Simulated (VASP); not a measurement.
Wanted: the native input for a VASP 6.6.1 run.

- Task: single point
- Functional: LDA
- Potentials or basis: VASP PAW LDA potentials, release 64 (Ac, O)
- Cutoff: 520 eV
- k mesh: 10 × 10 × 10
- Occupations: gaussian, width 0.05 eV
- Spin: no spin polarisation
- Dipole correction: no
- k mesh for the DOS: 15 × 15 × 15
- Occupations for the DOS: tetrahedron
- Further INCAR settings: ALGO = Fast; EDIFF = 1e-06

AcO:

```xyz
2
Lattice="0.0000 2.8804 2.8804 2.8804 0.0000 2.8804 2.8804 2.8804 0.0000" Properties=species:S:1:pos:R:3 pbc="T T T"
Ac    0.0000    0.0000    0.0000
O     1.4402    1.4402    1.4402
```

One way to write it, as run:

POSCAR

```
AcO
1.0
    0.0000000000      2.8803952268      2.8803952268
    2.8803952268      0.0000000000      2.8803952268
    2.8803952268      2.8803952268      0.0000000000
Ac O
1 1
Direct
    0.0000000000      0.0000000000      0.0000000000
    0.2500000000      0.2500000000      0.2500000000
```

INCAR.step1

```
SYSTEM = AcO
ALGO = Fast ; EDIFF = 1E-6
ENCUT = 520 ; ISIF = 2
ISMEAR = 0 ; LASPH = .True.
LCHARG = .True. ; LMAXMIX = 6
LREAL = .False. ; LWAVE = .False.
NBANDS = 16 ; NELM = 60
PREC = Accurate ; SIGMA = 0.05
```

KPOINTS.step1

```
k-points
0
Gamma
  10 10 10
  0 0 0
```

INCAR.step2

```
SYSTEM = AcO
ALGO = Fast ; EDIFF = 1E-6
ENCUT = 520 ; ICHARG = 11
ISIF = 2 ; ISMEAR = -5
LASPH = .True. ; LCHARG = .False.
LMAXMIX = 6 ; LORBIT = 11
LREAL = .False. ; LWAVE = .False.
NEDOS = 2001 ; NELM = 60
PREC = Accurate ; SIGMA = 0.05
```

KPOINTS.step2

```
k-points
0
Gamma
  15 15 15
  0 0 0
```

Potentials or basis: VASP PAW LDA potentials, release 64 (Ac, O).

Launch:

```sh
$ cat potpaw_LDA.64/Ac/POTCAR potpaw_LDA.64/O/POTCAR > POTCAR
$ cp INCAR.step1 INCAR
$ cp KPOINTS.step1 KPOINTS
$ mpirun -np 1 vasp_std > vasp.out
$ cp INCAR.step2 INCAR
$ cp KPOINTS.step2 KPOINTS
$ mpirun -np 1 vasp_std > vasp.out
```

It gave:

| Item | Value |
| --- | --- |
| Valence electrons inside the program's atomic spheres | Ac 8.37; O 4.98 |

Caveat: an odd number of electrons without spin polarisation forces a metal; a magnetic or distorted state may lie lower.

Run time: 90 s on 1 thread of Intel(R) Xeon(R) 6975P-C (Granite Rapids), on a shared host, peak memory 0.22 GiB.
